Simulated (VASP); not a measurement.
Runs of VASP 6.6.1 on Li2S. Symmetry: Fm-3m, No. 225, cubic system. The conventional cell has a = 5.691 Å, b = 5.691 Å, c = 5.691 Å, α = 90.00°, β = 90.00°, γ = 90.00°. Within 3.3 Å of Li (site symmetry -43m) lie 4 S at 2.46 Å and 6 Li at 2.85 Å. S (site symmetry m-3m) has 8 Li at 2.46 Å within 3.3 Å. 

```csv
level,potentials or basis,k mesh,cutoff (eV),gap on the mesh (eV),pressure (GPa)
PBE,"VASP PAW PBE potentials, release 64 (Li_sv, S)",8 × 8 × 8,750,3.39,0.2
PBE,"VASP PAW PBE potentials, release 64 (Li_sv, S)",4 × 4 × 4,750,(b),0.3
r2SCAN,"VASP PAW PBE potentials, release 64 (Li_sv, S)",4 × 4 × 4,830,3.85,(a)
LDA,"VASP PAW LDA potentials, release 64 (Li_sv, S)",2 × 2 × 2,750,2.97,(c)
```

Alike in all rows: task single point; no spin polarisation; cell as given; smearing gaussian 0.01 eV.

Estimate the missing entries.

(a) -0.2; (b) 3.38; (c) 0.1.

Caveats: some runs use coarse meshes; the PAW data sets were made with another functional, which shifts forces and pressure a little (some runs).

A k mesh can miss the band edges.

Wall time of the runs with 3 atoms in the input: LDA single point, 7.3 s; PBE single point (2 runs), 23 to 48 s each; r2SCAN single point, 1.8 min. They ran on one MPI rank of Intel Xeon 8259CL. The times give a sense of scale, and aren't a controlled comparison. The hosts were shared with other jobs.
